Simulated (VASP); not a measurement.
Set up this calculation in VASP 6.6.1, as the native input.

| Property | Result |
| --- | --- |
| Task | single point |
| Functional | LDA |
| Potentials or basis | VASP PAW LDA potentials, release 64 (Al) |
| Cutoff | 500 eV |
| k mesh | 9 × 9 × 9 |
| Occupations | fermi-dirac, width 0.1 eV |
| Spin | no spin polarisation |
| Dipole correction | no |
| Further INCAR settings | ALGO = Normal; EDIFF = 1e-06; NBANDS = 8 |

The structure of Al lies in POSCAR:

```
Al
1.0
    0.0000000000      1.9938034027      1.9938034027
    1.9938034027      0.0000000000      1.9938034027
    1.9938034027      1.9938034027      0.0000000000
Al
1
Direct
    0.0000000000      0.0000000000      0.0000000000
```

These files were run (other wordings do the same):

INCAR

```
SYSTEM = Al
ALGO = Normal
EDIFF = 1E-6
ENCUT = 500
GGA = CA
GGA_COMPAT = .FALSE.
ISIF = 2
ISMEAR = -1
LASPH = .TRUE.
LCHARG = .TRUE.
LELF = .TRUE.
LREAL = .FALSE.
LVHAR = .TRUE.
LWAVE = .FALSE.
NBANDS = 8
NELM = 120
PREC = Accurate
SIGMA = 0.1
```

KPOINTS

```
k-points
0
G
  9 9 9
  0 0 0
```

Potentials or basis: VASP PAW LDA potentials, release 64 (Al).

The run is started by

```bash
$ cat potpaw_LDA.64/Al/POTCAR > POTCAR
$ mpirun -np 1 vasp_std > vasp.out
```

It gave:

```yaml
Pressure: 0.1 GPa
Band_gap_on_the_k_mesh: zero (an odd number of electrons rules out a gap without spin polarisation)
```

Run time: 3.1 s on 1 thread of Intel(R) Xeon(R) Processor (Emerald Rapids), with other jobs on the host, peak memory 0.12 GiB.
